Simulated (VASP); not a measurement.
# CrGe8Mo3 (P4/mmm) in VASP: single point with PBE

Aim: the single point of CrGe8Mo3 with PBE.

All numbers are computed with VASP 6.6.1; they aren't measurements. Logs are shortened: lines on timing, memory, paths and dates and some standing lists are left out, and cuts for length are marked.

## 1. The cell of the first run

Symmetry: P4/mmm, No. 123, tetragonal system. The conventional cell has a = 4.689 Å, b = 4.689 Å, c = 8.234 Å, α = 90.00°, β = 90.00°, γ = 90.00°. Within 3.5 Å of Cr (site symmetry 4/mmm) lie 10 Ge at 2.69 to 2.76 Å and 4 Mo at 3.32 Å. Ge (site symmetry 4mm) has 4 Mo at 2.71 Å and 9 Ge at 2.71 to 3.32 Å and 1 Cr at 2.76 Å within 3.6 Å. Within 3.5 Å of Ge (site symmetry 2mm) lie 9 Ge at 2.62 to 3.32 Å and 2 Cr at 2.69 Å and 3 Mo at 2.69 to 2.81 Å. Within 3.5 Å of Ge (site symmetry 4mm) lie 9 Ge at 2.68 to 3.32 Å and 5 Mo at 2.70 to 2.78 Å. Mo (site symmetry mmm) has 10 Ge at 2.70 to 2.81 Å and 4 Mo at 3.32 Å within 3.6 Å. Mo (site symmetry 4/mmm) has 10 Ge at 2.69 to 2.78 Å and 4 Cr at 3.32 Å within 3.5 Å.

## 2. Single point, PBE

INCAR reads:

```
PREC = Accurate ; ENCUT = 520
EDIFF = 1E-6 ; ISMEAR = 0
SIGMA = 0.2 ; LREAL = False
LASPH = True ; NELM = 80
ALGO = Normal ; ISIF = 2
LWAVE = False ; LCHARG = False
GGA = PE ; NBANDS = 95
```

KPOINTS reads:

```
Automatic mesh
0
Gamma
  6 6 4
```

POSCAR reads:

```
CrGe8Mo3
1.0
    4.6888768000      0.0000000000      0.0000000000
    0.0000000000      4.6888768000      0.0000000000
    0.0000000000      0.0000000000      8.2342487000
Cr Ge Mo
1 8 3
Direct
    0.0000000000      0.0000000000      0.0000000000
    0.0000000000      0.0000000000      0.6647400000
    0.0000000000      0.5000000000      0.1592320000
    0.5000000000      0.0000000000      0.1592320000
    0.5000000000      0.5000000000      0.6626260000
    0.0000000000      0.0000000000      0.3352600000
    0.0000000000      0.5000000000      0.8407680000
    0.5000000000      0.0000000000      0.8407680000
    0.5000000000      0.5000000000      0.3373740000
    0.0000000000      0.5000000000      0.5000000000
    0.5000000000      0.0000000000      0.5000000000
    0.5000000000      0.5000000000      0.0000000000
```

Potentials or basis: VASP PAW PBE potentials, release 64 (Cr_pv, Ge_d, Mo_sv).

The run is started by

```
> cat potpaw_PBE.64/Cr_pv/POTCAR potpaw_PBE.64/Ge_d/POTCAR potpaw_PBE.64/Mo_sv/POTCAR > POTCAR
> mpirun -np 1 vasp_std > vasp.out
```

OUTCAR:

```text
PREC = Accurate
   ENCUT = 520
   EDIFF = 1E-6
   ISMEAR = 0
   LREAL = False
   LASPH = True
   NELM = 80
   ISIF = 2
   GGA = PE

 ion  position               nearest neighbor table
   1  0.000  0.000  0.000-   3 2.69   4 2.69   7 2.69   8 2.69   3 2.69   7 2.69   4 2.69   8 2.69
                             2 2.76   6 2.76  12 3.32  12 3.32  12 3.32  12 3.32
   2  0.000  0.000  0.665-  10 2.71  11 2.71  10 2.71  11 2.71   6 2.71   7 2.76   7 2.76   8 2.76
                             8 2.76   1 2.76
   3  0.000  0.500  0.159-   7 2.62   1 2.69  12 2.69   1 2.69  12 2.69   6 2.76   6 2.76   9 2.77
                             9 2.77  10 2.81
   4  0.500  0.000  0.159-   8 2.62   1 2.69  12 2.69  12 2.69   1 2.69   6 2.76   6 2.76   9 2.77
                             9 2.77  11 2.81
   5  0.500  0.500  0.663-   9 2.68  10 2.70  11 2.70  11 2.70  10 2.70   8 2.77   8 2.77   7 2.77
                             7 2.77  12 2.78
   6  0.000  0.000  0.335-  10 2.71  11 2.71  10 2.71  11 2.71   2 2.71   3 2.76   3 2.76   4 2.76
                             4 2.76   1 2.76
   7  0.000  0.500  0.841-   3 2.62   1 2.69  12 2.69   1 2.69  12 2.69   2 2.76   2 2.76   5 2.77
                             5 2.77  10 2.81
   8  0.500  0.000  0.841-   4 2.62   1 2.69  12 2.69  12 2.69   1 2.69   2 2.76   2 2.76   5 2.77
                             5 2.77  11 2.81
   9  0.500  0.500  0.337-   5 2.68  10 2.70  11 2.70  11 2.70  10 2.70   4 2.77   4 2.77   3 2.77
                             3 2.77  12 2.78
  10  0.000  0.500  0.500-   5 2.70   9 2.70   5 2.70   9 2.70   2 2.71   6 2.71   6 2.71   2 2.71
                             7 2.81   3 2.81  11 3.32  11 3.32  11 3.32  11 3.32
  11  0.500  0.000  0.500-   5 2.70   9 2.70   5 2.70   9 2.70   6 2.71   2 2.71   2 2.71   6 2.71
                             8 2.81   4 2.81  10 3.32  10 3.32  10 3.32  10 3.32
  12  0.500  0.500  0.000-   3 2.69   4 2.69   7 2.69   8 2.69   4 2.69   8 2.69   3 2.69   7 2.69
                             5 2.78   9 2.78   1 3.32   1 3.32   1 3.32   1 3.32

  LATTYP: Found a simple tetragonal cell.
 ALAT       =     4.6888768000
 C/A-ratio  =     1.7561239186

  Lattice vectors:

 A1 = (   4.6888768000,   0.0000000000,   0.0000000000)
 A2 = (   0.0000000000,   4.6888768000,   0.0000000000)
 A3 = (   0.0000000000,   0.0000000000,   8.2342487000)

Analysis of symmetry for initial positions (statically):
=====================================================================
 Subroutine PRICEL returns:
 Original cell was already a primitive cell.

 Routine SETGRP: Setting up the symmetry group for a
 simple tetragonal supercell.

 Subroutine GETGRP returns: Found 16 space group operations
 (whereof 16 operations were pure point group operations)
 out of a pool of 16 trial point group operations.

The static configuration has the point symmetry D_4h.

Analysis of symmetry for dynamics (positions and initial velocities):
=====================================================================
 Subroutine PRICEL returns:
 Original cell was already a primitive cell.

 Routine SETGRP: Setting up the symmetry group for a
 simple tetragonal supercell.

 Subroutine GETGRP returns: Found 16 space group operations
 (whereof 16 operations were pure point group operations)
 out of a pool of 16 trial point group operations.

The dynamic configuration has the point symmetry D_4h.

 Subroutine INISYM returns: Found 16 space group operations
 (whereof 16 operations are pure point group operations),
 and found     1 'primitive' translations

----------------------------------------------------------------------------------------

                                     Primitive cell

  volume of cell :     181.0346

  direct lattice vectors                    reciprocal lattice vectors
     4.688876800  0.000000000  0.000000000     0.213270692  0.000000000  0.000000000
     0.000000000  4.688876800  0.000000000     0.000000000  0.213270692  0.000000000
     0.000000000  0.000000000  8.234248700     0.000000000  0.000000000  0.121443988

  length of vectors
     4.688876800  4.688876800  8.234248700     0.213270692  0.213270692  0.121443988

  position of ions in fractional coordinates (direct lattice)
     0.000000000  0.000000000  0.000000000
     0.000000000  0.000000000  0.664740000
     0.000000000  0.500000000  0.159232000
     0.500000000  0.000000000  0.159232000
     0.500000000  0.500000000  0.662626000
     0.000000000  0.000000000  0.335260000
     0.000000000  0.500000000  0.840768000
     0.500000000  0.000000000  0.840768000
     0.500000000  0.500000000  0.337374000
     0.000000000  0.500000000  0.500000000
     0.500000000  0.000000000  0.500000000
     0.500000000  0.500000000  0.000000000

  ion indices of the primitive-cell ions
   primitive index   ion index
                 1           1
                 2           2
                 3           3
                 4           4
                 5           5
                 6           6
                 7           7
                 8           8
                 9           9
                10          10
                11          11
                12          12

----------------------------------------------------------------------------------------

 KPOINTS: Automatic mesh

Automatic generation of k-mesh.
 Grid dimensions read from file:
 generate k-points for:    6    6    4

 Generating k-lattice:

  Cartesian coordinates                     Fractional coordinates (reciprocal lattice)
     0.035545115  0.000000000  0.000000000     0.166666667  0.000000000  0.000000000
     0.000000000  0.035545115  0.000000000     0.000000000  0.166666667  0.000000000
     0.000000000  0.000000000  0.030360997     0.000000000  0.000000000  0.250000000

  Length of vectors
     0.035545115  0.035545115  0.030360997

  Shift w.r.t. Gamma in fractional coordinates (k-lattice)
     0.000000000  0.000000000  0.000000000

 Subroutine IBZKPT returns following result:
 ===========================================

 Found     30 irreducible k-points:

 Following reciprocal coordinates:
            Coordinates               Weight
  0.000000  0.000000  0.000000      1.000000
  0.166667  0.000000  0.000000      4.000000
  0.333333  0.000000  0.000000      4.000000
  0.500000  0.000000  0.000000      2.000000
  0.166667  0.166667  0.000000      4.000000
  0.333333  0.166667  0.000000      8.000000
[... 16 lines left out ...]
  0.333333  0.000000  0.500000      4.000000
  0.500000  0.000000  0.500000      2.000000
 [... further k-points ...]
   k-points           NKPTS =     30   k-points in BZ     NKDIM =     30   number of bands    NBANDS=     95
   number of dos      NEDOS =    301   number of ions     NIONS =     12
   total plane-waves  NPLWV =  82944
   dimension x,y,z NGX =    36 NGY =   36 NGZ =   64
   dimension x,y,z NGXF=    72 NGYF=   72 NGZF=  128
   ions per type =               1   8   3
   NGX,Y,Z   is equivalent  to a cutoff of  12.76, 12.76, 12.92 a.u.
   NGXF,Y,Z  is equivalent  to a cutoff of  25.53, 25.53, 25.84 a.u.
 SYSTEM =  unknown system
   PREC   = accura    normal or accurate (medium, high low for compatibility)
   ISTART =      0    job   : 0-new  1-cont  2-samecut
   ICHARG =      2    charge: 1-file 2-atom 10-const
   ISPIN  =      1    spin polarized calculation?
   LNONCOLLINEAR =      F non collinear calculations
   LSORBIT =      F    spin-orbit coupling
   LASPH  =      T    aspherical Exc in radial PAW
   ENCUT  =  520.0 eV  38.22 Ry    6.18 a.u.   8.72  8.72 15.31*2*pi/ulx,y,z
   NELM   =     80;   NELMIN=  2; NELMDL= -5     # of ELM steps
   EDIFF  = 0.1E-05   stopping-criterion for ELM
   LREAL  =      F    real-space projection
   EDIFFG = 0.1E-04   stopping-criterion for IOM
   NSW    =      0    number of steps for IOM
   IBRION =     -1    ionic relax: 0-MD 1-quasi-New 2-CG
   NFREE  =      0    steps in history (QN), initial steepest desc. (CG)
   ISIF   =      2    stress and relaxation
   ISYM   =      2    0-nonsym 1-usesym 2-fastsym
   POTIM  = 0.5000    time-step for ionic-motion
   TEBEG  =    0.0;   TEEND  =   0.0 temperature during run
   PSTRESS=    0.0 pullay stress
   NELECT =     166.0000    total number of electrons
   NUPDOWN=      -1.0000    fix difference up-down
   EMIN   =  10.00;   EMAX   =-10.00  energy-range for DOS
   EFERMI =   0.00;   METHOD = LEGACY
   ISMEAR =     0;   SIGMA  =   0.20  broadening in eV -4-tet -1-fermi 0-gaus
   EFERMI_NEDOS =   21; number of points for ismear=-14 and -15
   IALGO  =     38    algorithm
   IMIX   =      4    mixing-type and parameters
     AMIX     =   0.40;   BMIX     =  1.00
     AMIX_MAG =   1.60;   BMIX_MAG =  1.00
  volume/ion in A,a.u.               =      15.09       101.81
  Fermi-wavevector in a.u.,A,eV,Ry     =   1.590463  3.005540 34.416937  2.529574
  Thomas-Fermi vector in A             =   2.689154
   LORBIT       =      0    0 simple, 1 ext, 2 COOP (PROOUT), +10 PAW based schemes
   GGA     = PE    functional components
   LHFCALC =     F    Hartree Fock is set to
   AEXX    =    0.0000 exact exchange contribution
   IVDW    =     0    specifies the selected vdW correction
   LEPSILON=     F    determine dielectric tensor
   LRPA    =     F    only Hartree local field effects (RPA)
 non-spin polarized calculation
 Gauss-broadening in eV      SIGMA  =   0.20
  energy-cutoff  :      520.00
  volume of cell :      181.03
 maximum number of plane-waves:      4915
 NGX is ok and might be reduce to    36
   NGX = 17   NGY = 17   NGZ = 31

 number of electron     166.0000119 magnetization

 Free energy of the ion-electron system (eV)
  ---------------------------------------------------
  ext. energy  EPLUGINS =         0.00000000
  ---------------------------------------------------
  free energy    TOTEN  =       -79.42573482 eV

  energy without entropy =      -79.36756199  energy(sigma->0) =      -79.39664840

 E-fermi :   9.9847     XC(G=0): -12.7250

 val. band max:        9.9638172900   @ k =   0.1667   0.0000   0.5000
 cond. band min:      10.0587197173   @ k =   0.3333   0.0000   0.0000
 fundamental gap:      0.0949024273
 Fermi energy:         9.9846967076

 k-point     1 :       0.0000    0.0000    0.0000
  band No.  band energies     occupation
      1     -50.8351      2.00000
      2     -50.8228      2.00000
      3     -50.8134      2.00000
      4     -32.9726      2.00000
      5     -32.9726      2.00000
      6     -32.8822      2.00000
[... 87 lines left out ...]
     94      12.9713      0.00000
     95      13.2194      0.00000

 k-point     2 :       0.1667    0.0000    0.0000
  band No.  band energies     occupation
      1     -50.8337      2.00000
      2     -50.8228      2.00000
      3     -50.8148      2.00000
      4     -32.9728      2.00000
      5     -32.9726      2.00000
      6     -32.8821      2.00000
[... 2145 lines left out ...]
     94      13.0932      0.00000
     95      13.2489      0.00000

 k-point    24 :       0.5000    0.0000    0.5000
  band No.  band energies     occupation
      1     -50.8242      2.00000
      2     -50.8242      2.00000
      3     -50.8228      2.00000
      4     -32.9731      2.00000
      5     -32.9726      2.00000
      6     -32.8820      2.00000
[... 87 lines left out ...]
     94      13.1695      0.00000
     95      13.2367      0.00000

 [... further k-points ...]

------------------------ aborting loop because EDIFF is reached ----------------------------------------

  FORCE on cell =-STRESS in cart. coord.  units (eV):
  Direction    XX          YY          ZZ          XY          YZ          ZX
  --------------------------------------------------------------------------------------
  -------------------------------------------------------------------------------------
  Total        0.4334948      0.4334948      0.6078652      0.0000000      0.0000000      0.0000000
  in kB        3.8364791      3.8364791      5.3796777      0.0000000      0.0000000      0.0000000
  external PRESSURE =       4.3508786 kB  Pullay stress =       0.0000000 kB

 VOLUME and BASIS-vectors are now :
 -----------------------------------------------------------------------------
  energy-cutoff  :      520.00
  volume of cell :      181.03
      direct lattice vectors                 reciprocal lattice vectors
     4.688876800  0.000000000  0.000000000     0.213270692  0.000000000  0.000000000
     0.000000000  4.688876800  0.000000000     0.000000000  0.213270692  0.000000000
     0.000000000  0.000000000  8.234248700     0.000000000  0.000000000  0.121443988

 POSITION                                       TOTAL-FORCE (eV/Angst)
 -----------------------------------------------------------------------------------
      0.00000      0.00000      0.00000        -0.000000     -0.000000     -0.000000
      0.00000      0.00000      5.47363         0.000000      0.000000      0.004708
      0.00000      2.34444      1.31116         0.000000     -0.000000      0.011625
      2.34444      0.00000      1.31116        -0.000000     -0.000000      0.011625
      2.34444      2.34444      5.45623        -0.000000     -0.000000     -0.002256
      0.00000      0.00000      2.76061        -0.000000      0.000000     -0.004708
      0.00000      2.34444      6.92309        -0.000000     -0.000000     -0.011625
      2.34444      0.00000      6.92309        -0.000000     -0.000000     -0.011625
      2.34444      2.34444      2.77802        -0.000000     -0.000000      0.002256
      0.00000      2.34444      4.11712        -0.000000     -0.000000     -0.000000
      2.34444      0.00000      4.11712        -0.000000     -0.000000     -0.000000
      2.34444      2.34444      0.00000        -0.000000     -0.000000     -0.000000
 -----------------------------------------------------------------------------------
    total drift:                                0.000000      0.000000      0.000000

  FREE ENERGIE OF THE ION-ELECTRON SYSTEM (eV)
  ---------------------------------------------------
  free  energy   TOTEN  =       -79.4257348167 eV

  energy  without entropy=      -79.3675619854  energy(sigma->0) =      -79.39664840
```

It took 19 min on 1 thread of AMD EPYC 7R43 (Zen 3), shared host; peak memory 0.48 GiB.

What came out:

```yaml
Free_energy: -79.4257 eV
Pressure: 0.4 GPa
Largest_force: 0.012 eV/Å
Band_gap_on_the_k_mesh: zero (bands 83 and 84 overlap by 0.66 eV)
```

Forces in eV/Å, atoms in the order of the input:
```
Cr   0.000  0.000  0.000
Ge   0.000  0.000  0.005
Ge   0.000  0.000  0.012
Ge   0.000  0.000  0.012
Ge   0.000  0.000 -0.002
Ge   0.000  0.000 -0.005
Ge   0.000  0.000 -0.012
Ge   0.000  0.000 -0.012
Ge   0.000  0.000  0.002
Mo   0.000  0.000  0.000
Mo   0.000  0.000  0.000
Mo   0.000  0.000  0.000
```

Caveat: the run has no spin polarisation. Spin polarisation is off, so any magnetic state and its effect on volume and gap are missing.

The gap in the log of VASP goes by the Fermi energy; the results here count the filled bands.